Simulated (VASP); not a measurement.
Runs of VASP 6.6.1 on SbP (zincblende type). The structure is that of space group F-43m (No. 216), or close to it. The cells are those of the table. 

```tsv
cell	k mesh	gap on the mesh (eV)	pressure (GPa)
a = 3.482 Å, angles 60.0°, 2 atoms	11 × 11 × 11	none	133.8
a = 3.700 Å, angles 60.0°, 2 atoms	11 × 11 × 11	none	(a)
a = 4.387 Å, angles 60.0°, 2 atoms	16 × 16 × 16	none	0.3
a = 4.072 Å, angles 60.0°, 2 atoms	11 × 11 × 11	none	16.2
```

Alike in all rows: task single point; level PBEsol; potentials or basis VASP PAW PBE potentials, release 64 (Sb, P); no spin polarisation; cutoff (eV) 500; smearing fermi-dirac 0.08 eV.

Task: Fill in the values left out.

Result: (a) 66.0.

Caveats: the PAW data sets were made with another functional, which shifts forces and pressure a little; spin-orbit coupling is left out, which moves the levels of the heavy elements; the cell stands under pressure (at least some runs).

A k mesh can miss the band edges, and the runs leave out spin-orbit coupling on Sb.

A gap of «none» marks levels without a gap at the run's occupations.

Run times: 4 timed runs behind this (PBEsol single point; inputs of 2 atoms) took 11 to 51 s of wall time each, on one MPI rank of Intel Xeon 8481C. Launch command: `mpirun -np 1 vasp_std > vasp.out`. The hosts were shared, so the times are rough.
